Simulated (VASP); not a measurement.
# TiB2 (P6/mmm) in VASP: further runs

TiB2 is run at these levels: PBEsol; tasks: single point, relaxation of cell and atoms.

All numbers are computed with VASP 6.6.1; they aren't measurements. Logs are shortened: lines on timing, memory, paths and dates and some standing lists are left out, and cuts for length are marked.

**1. The cell of the first run**

The structure is hexagonal, space group P6/mmm (No. 191). The conventional cell has a = 3.025 Å, b = 3.025 Å, c = 3.172 Å, α = 90.00°, β = 90.00°, γ = 120.00°. Ti (site symmetry 6/mmm) has 12 B at 2.36 Å and 8 Ti at 3.03 to 3.17 Å within 3.2 Å. B (site symmetry -6m2) has 3 B at 1.75 Å and 6 Ti at 2.36 Å within 2.4 Å.

**2. Single point, PBEsol**

Input file INCAR:

```
SYSTEM = TiB2
ALGO = Normal
EDIFF = 1E-6
ENCUT = 500
GGA = PS
GGA_COMPAT = .False.
ISIF = 2
ISMEAR = 1
LASPH = .True.
LCHARG = .False.
LREAL = .False.
LWAVE = .False.
NBANDS = 16
NELM = 120
PREC = Accurate
SIGMA = 0.05
```

Input file KPOINTS:

```
k-points
0
Gamma
  7 7 4
  0 0 0
```

Input file POSCAR:

```
TiB2
1.0
    3.0250692695      0.0000000000      0.0000000000
   -1.5125346348      2.6197868356      0.0000000000
    0.0000000000      0.0000000000      3.1717461284
Ti B
1 2
Direct
    0.0000000000      0.0000000000      0.0000000000
    0.3333333333      0.6666666667      0.4999968293
    0.6666666667      0.3333333333      0.5000031707
```

Potentials or basis: VASP PAW PBE potentials, release 64 (Ti_sv, B).

Started as:

```
> cat potpaw_PBE.64/Ti_sv/POTCAR potpaw_PBE.64/B/POTCAR > POTCAR
> mpirun -np 1 vasp_std > vasp.out
```

OUTCAR:

```text
SYSTEM = TiB2
   EDIFF = 1E-6
   ENCUT = 500
   GGA = PS
   ISIF = 2
   ISMEAR = 1
   LASPH = .True.
   LREAL = .False.
   NELM = 120
   PREC = Accurate

 ion  position               nearest neighbor table
   1  0.000  0.000  0.000-   2 2.36   3 2.36   3 2.36   2 2.36   3 2.36   2 2.36   3 2.36   2 2.36
                             3 2.36   2 2.36   3 2.36   2 2.36
   2  0.333  0.667  0.500-   3 1.75   3 1.75   3 1.75   1 2.36   1 2.36   1 2.36   1 2.36   1 2.36
                             1 2.36
   3  0.667  0.333  0.500-   2 1.75   2 1.75   2 1.75   1 2.36   1 2.36   1 2.36   1 2.36   1 2.36
                             1 2.36

  LATTYP: Found a hexagonal cell.
 ALAT       =     3.0250692695
 C/A-ratio  =     1.0484871075

  Lattice vectors:

 A1 = (   3.0250692695,   0.0000000000,   0.0000000000)
 A2 = (  -1.5125346348,   2.6197868356,   0.0000000000)
 A3 = (   0.0000000000,   0.0000000000,   3.1717461284)

Analysis of symmetry for initial positions (statically):
=====================================================================
 Subroutine PRICEL returns:
 Original cell was already a primitive cell.

 Routine SETGRP: Setting up the symmetry group for a
 hexagonal supercell.

 Subroutine GETGRP returns: Found 24 space group operations
 (whereof 24 operations were pure point group operations)
 out of a pool of 24 trial point group operations.

The static configuration has the point symmetry D_6h.

Analysis of symmetry for dynamics (positions and initial velocities):
=====================================================================
 Subroutine PRICEL returns:
 Original cell was already a primitive cell.

 Routine SETGRP: Setting up the symmetry group for a
 hexagonal supercell.

 Subroutine GETGRP returns: Found 24 space group operations
 (whereof 24 operations were pure point group operations)
 out of a pool of 24 trial point group operations.

The dynamic configuration has the point symmetry D_6h.

 Subroutine INISYM returns: Found 24 space group operations
 (whereof 24 operations are pure point group operations),
 and found     1 'primitive' translations

----------------------------------------------------------------------------------------

                                     Primitive cell

  volume of cell :      25.1362

  direct lattice vectors                    reciprocal lattice vectors
     3.025069269  0.000000000  0.000000000     0.330570943  0.190855223  0.000000000
    -1.512534635  2.619786836  0.000000000     0.000000000  0.381710445  0.000000000
     0.000000000  0.000000000  3.171746128     0.000000000  0.000000000  0.315283746

  length of vectors
     3.025069269  3.025069270  3.171746128     0.381710445  0.381710445  0.315283746

  position of ions in fractional coordinates (direct lattice)
     0.000000000  0.000000000  0.000000000
     0.333333333  0.666666667  0.499996829
     0.666666667  0.333333333  0.500003171

  ion indices of the primitive-cell ions
   primitive index   ion index
                 1           1
                 2           2
                 3           3

----------------------------------------------------------------------------------------

 KPOINTS: k-points

Automatic generation of k-mesh.
 Grid dimensions read from file:
 generate k-points for:    7    7    4

 Generating k-lattice:

  Cartesian coordinates                     Fractional coordinates (reciprocal lattice)
     0.047224420  0.027265032  0.000000000     0.142857143 -0.000000000  0.000000000
     0.000000000  0.054530064  0.000000000     0.000000000  0.142857143  0.000000000
     0.000000000  0.000000000  0.078820936     0.000000000  0.000000000  0.250000000

  Length of vectors
     0.054530064  0.054530064  0.078820936

  Shift w.r.t. Gamma in fractional coordinates (k-lattice)
     0.000000000  0.000000000  0.000000000

 Subroutine IBZKPT returns following result:
 ===========================================

 Found     24 irreducible k-points:

 Following reciprocal coordinates:
            Coordinates               Weight
  0.000000  0.000000  0.000000      1.000000
  0.142857 -0.000000  0.000000      6.000000
  0.285714 -0.000000  0.000000      6.000000
  0.428571  0.000000  0.000000      6.000000
  0.142857  0.142857  0.000000      6.000000
  0.285714  0.142857  0.000000     12.000000
[... 16 lines left out ...]
  0.428571  0.142857  0.500000      6.000000
  0.285714  0.285714  0.500000      6.000000
   k-points           NKPTS =     24   k-points in BZ     NKDIM =     24   number of bands    NBANDS=     16
   number of dos      NEDOS =    301   number of ions     NIONS =      3
   total plane-waves  NPLWV =  13824
   dimension x,y,z NGX =    24 NGY =   24 NGZ =   24
   dimension x,y,z NGXF=    48 NGYF=   48 NGZF=   48
   ions per type =               1   2
   NGX,Y,Z   is equivalent  to a cutoff of  13.19, 13.19, 12.58 a.u.
   NGXF,Y,Z  is equivalent  to a cutoff of  26.38, 26.38, 25.16 a.u.
 SYSTEM =  TiB2
   PREC   = accura    normal or accurate (medium, high low for compatibility)
   ISTART =      0    job   : 0-new  1-cont  2-samecut
   ICHARG =      2    charge: 1-file 2-atom 10-const
   ISPIN  =      1    spin polarized calculation?
   LNONCOLLINEAR =      F non collinear calculations
   LSORBIT =      F    spin-orbit coupling
   LASPH  =      T    aspherical Exc in radial PAW
   ENCUT  =  500.0 eV  36.75 Ry    6.06 a.u.   5.52  5.52  5.78*2*pi/ulx,y,z
   NELM   =    120;   NELMIN=  2; NELMDL= -5     # of ELM steps
   EDIFF  = 0.1E-05   stopping-criterion for ELM
   LREAL  =      F    real-space projection
   EDIFFG = 0.1E-04   stopping-criterion for IOM
   NSW    =      0    number of steps for IOM
   IBRION =     -1    ionic relax: 0-MD 1-quasi-New 2-CG
   NFREE  =      0    steps in history (QN), initial steepest desc. (CG)
   ISIF   =      2    stress and relaxation
   ISYM   =      2    0-nonsym 1-usesym 2-fastsym
   POTIM  = 0.5000    time-step for ionic-motion
   TEBEG  =    0.0;   TEEND  =   0.0 temperature during run
   PSTRESS=    0.0 pullay stress
   NELECT =      18.0000    total number of electrons
   NUPDOWN=      -1.0000    fix difference up-down
   EMIN   =  10.00;   EMAX   =-10.00  energy-range for DOS
   EFERMI =   0.00;   METHOD = LEGACY
   ISMEAR =     1;   SIGMA  =   0.05  broadening in eV -4-tet -1-fermi 0-gaus
   EFERMI_NEDOS =   21; number of points for ismear=-14 and -15
   IALGO  =     38    algorithm
   IMIX   =      4    mixing-type and parameters
     AMIX     =   0.40;   BMIX     =  1.00
     AMIX_MAG =   1.60;   BMIX_MAG =  1.00
  volume/ion in A,a.u.               =       8.38        56.54
  Fermi-wavevector in a.u.,A,eV,Ry     =   1.464645  2.767778 29.187022  2.145186
  Thomas-Fermi vector in A             =   2.580597
   LORBIT       =      0    0 simple, 1 ext, 2 COOP (PROOUT), +10 PAW based schemes
   GGA     = PS    functional components
   LHFCALC =     F    Hartree Fock is set to
   AEXX    =    0.0000 exact exchange contribution
   IVDW    =     0    specifies the selected vdW correction
   LEPSILON=     F    determine dielectric tensor
   LRPA    =     F    only Hartree local field effects (RPA)
 non-spin polarized calculation
 Methfessel and Paxton  Order N= 1 SIGMA  =   0.05
  energy-cutoff  :      500.00
  volume of cell :       25.14
 maximum number of plane-waves:       660
 NGX is ok and might be reduce to    24

 number of electron      17.9999996 magnetization

 Free energy of the ion-electron system (eV)
  ---------------------------------------------------
  ext. energy  EPLUGINS =         0.00000000
  ---------------------------------------------------
  free energy    TOTEN  =       -25.77800450 eV

  energy without entropy =      -25.77794424  energy(sigma->0) =      -25.77798442

 E-fermi :  10.2308     XC(G=0): -12.9742

 val. band max:        9.8301877545   @ k =   0.0000   0.0000   0.5000
 cond. band min:      10.2501841963   @ k =   0.4286   0.1429   0.0000
 fundamental gap:      0.4199964418
 Fermi energy:        10.2308476635

 k-point     1 :       0.0000    0.0000    0.0000
  band No.  band energies     occupation
      1     -46.5023      2.00000
      2     -22.9623      2.00000
      3     -22.6419      2.00000
      4     -22.6419      2.00000
      5      -3.4226      2.00000
      6       7.3909      2.00000
[... 8 lines left out ...]
     15      15.8638      0.00000
     16      17.0228      0.00000

 k-point     2 :       0.1429   -0.0000    0.0000
  band No.  band energies     occupation
      1     -46.4915      2.00000
      2     -22.9487      2.00000
      3     -22.7244      2.00000
      4     -22.6606      2.00000
      5      -3.0292      2.00000
      6       6.3616      2.00000
[... 8 lines left out ...]
     15      17.8606      0.00000
     16      18.2741      0.00000

 k-point     3 :       0.2857   -0.0000    0.0000
  band No.  band energies     occupation
      1     -46.4671      2.00000
      2     -22.9181      2.00000
      3     -22.9060      2.00000
      4     -22.7024      2.00000
      5      -1.9142      2.00000
      6       4.2006      2.00000
[... 8 lines left out ...]
     15      17.6528      0.00000
     16      19.5617      0.00000

 k-point     4 :       0.4286    0.0000    0.0000
  band No.  band energies     occupation
      1     -46.4475      2.00000
      2     -23.0483      2.00000
      3     -22.8934      2.00000
      4     -22.7356      2.00000
      5      -0.2273      2.00000
      6       1.8861      2.00000
[... 8 lines left out ...]
     15      17.8371      0.00000
     16      18.7566      0.00000
[... 324 lines left out ...]
 k-point    22 :       0.2857    0.1429    0.5000
  band No.  band energies     occupation
      1     -46.4338      2.00000
      2     -23.1150      2.00000
      3     -22.9462      2.00000
      4     -22.7363      2.00000
      5      -0.0883      2.00000
      6       3.6031      2.00000
[... 8 lines left out ...]
     15      17.9207      0.00000
     16      20.0556      0.00000

 k-point    23 :       0.4286    0.1429    0.5000
  band No.  band energies     occupation
      1     -46.4241      2.00000
      2     -23.0977      2.00000
      3     -23.0032      2.00000
      4     -22.7627      2.00000
      5       0.5585      2.00000
      6       2.4701      2.00000
[... 8 lines left out ...]
     15      17.3684      0.00000
     16      19.0946      0.00000

 k-point    24 :       0.2857    0.2857    0.5000
  band No.  band energies     occupation
      1     -46.4217      2.00000
      2     -23.0935      2.00000
      3     -22.9475      2.00000
      4     -22.8407      2.00000
      5       0.8274      2.00000
      6       2.2768      2.00000
[... 8 lines left out ...]
     15      17.5975      0.00000
     16      20.4297      0.00000

------------------------ aborting loop because EDIFF is reached ----------------------------------------

  FORCE on cell =-STRESS in cart. coord.  units (eV):
  Direction    XX          YY          ZZ          XY          YZ          ZX
  --------------------------------------------------------------------------------------
  -------------------------------------------------------------------------------------
  Total       -0.0139756     -0.0139756      0.0089799      0.0000000     -0.0000000      0.0000000
  in kB       -0.8908003     -0.8908003      0.5723757      0.0000000     -0.0000000      0.0000000
  external PRESSURE =      -0.4030750 kB  Pullay stress =       0.0000000 kB

 VOLUME and BASIS-vectors are now :
 -----------------------------------------------------------------------------
  energy-cutoff  :      500.00
  volume of cell :       25.14
      direct lattice vectors                 reciprocal lattice vectors
     3.025069269  0.000000000  0.000000000     0.330570943  0.190855223  0.000000000
    -1.512534635  2.619786836  0.000000000     0.000000000  0.381710445  0.000000000
     0.000000000  0.000000000  3.171746128     0.000000000  0.000000000  0.315283746

 POSITION                                       TOTAL-FORCE (eV/Angst)
 -----------------------------------------------------------------------------------
      0.00000      0.00000      0.00000        -0.000000      0.000000      0.000000
     -0.00000      1.74652      1.58586         0.000000     -0.000000      0.000000
      1.51253      0.87326      1.58588        -0.000000      0.000000      0.000000
 -----------------------------------------------------------------------------------
    total drift:                               -0.000000      0.000000      0.000000

  FREE ENERGIE OF THE ION-ELECTRON SYSTEM (eV)
  ---------------------------------------------------
  free  energy   TOTEN  =       -25.7780045035 eV

  energy  without entropy=      -25.7779442433  energy(sigma->0) =      -25.77798442
```

Run time: 9.9 s. Hardware: 1 thread of Intel Xeon (Emerald Rapids), shared host; peak memory 0.14 GiB.

What came out:

| Quantity | Value |
| --- | --- |
| Free energy | -25.7780 eV |
| Pressure | 0.0 GPa |
| Band gap on the k mesh | zero (bands 9 and 10 overlap by 0.82 eV) |

Stress tensor (GPa, compression positive):
```
-0.09  0.00  0.00
 0.00 -0.09  0.00
 0.00  0.00  0.06
```

Caveat: the k points lie up to 0.50 Å⁻¹ apart, too coarse for converged energies and pressures of a metal; the PAW data sets were made with another functional, which shifts forces and pressure a little.

(Part 1 of 2 ends here.)

The gap in the log of VASP goes by the Fermi energy; the results here count the filled bands.